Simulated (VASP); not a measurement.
Input of a VASP 6.6.1 run:

Contents of INCAR:

```
SYSTEM = MgZr2N
PREC = Accurate
ENCUT = 840
EDIFF = 1E-6
ISMEAR = 0
SIGMA = 0.1
LREAL = .FALSE.
LASPH = .TRUE.
NELM = 120
ALGO = Normal
ISIF = 2
LWAVE = .FALSE.
LCHARG = .FALSE.
GGA = PE
NBANDS = 28
GGA_COMPAT = .FALSE.
```

Contents of KPOINTS:

```
regular mesh
0
G
  12 12 12
  0 0 0
```

File POSCAR:

```
MgZr2N
1.0
    2.6943722306      1.5555965326      3.4894751078
   -2.6943722306      1.5555965326      3.4894751078
    0.0000000000     -3.1111930652      3.4894751079
Mg Zr N
1 2 1
Direct
    0.5000000000      0.5000000000      0.5000000000
    0.8136959303      0.8136959303      0.8136959303
    0.1863040697      0.1863040697      0.1863040697
    0.0000000000      0.0000000000      0.0000000000
```

Potentials or basis: VASP PAW PBE potentials, release 64 (Mg_sv, Zr_sv, N).

Launch:

```sh
$ cat potpaw_PBE.64/Mg_sv/POTCAR potpaw_PBE.64/Zr_sv/POTCAR potpaw_PBE.64/N/POTCAR > POTCAR
$ mpirun -np 1 vasp_std > vasp.out
```

Predict the pressure.

0.0 GPa.

What does it give for the band gap on the k mesh?

Zero (an odd number of electrons rules out a gap without spin polarisation).

Stress tensor (GPa, compression positive):
```
-0.09  0.00  0.00
 0.00 -0.09  0.00
 0.00  0.00  0.23
```

Run time: the PBE single point behind this (4 atoms in its input) took 7.5 min of wall time on one MPI rank of Intel Xeon 6975P-C (Granite Rapids). The host was shared with other jobs, which can slow a run.
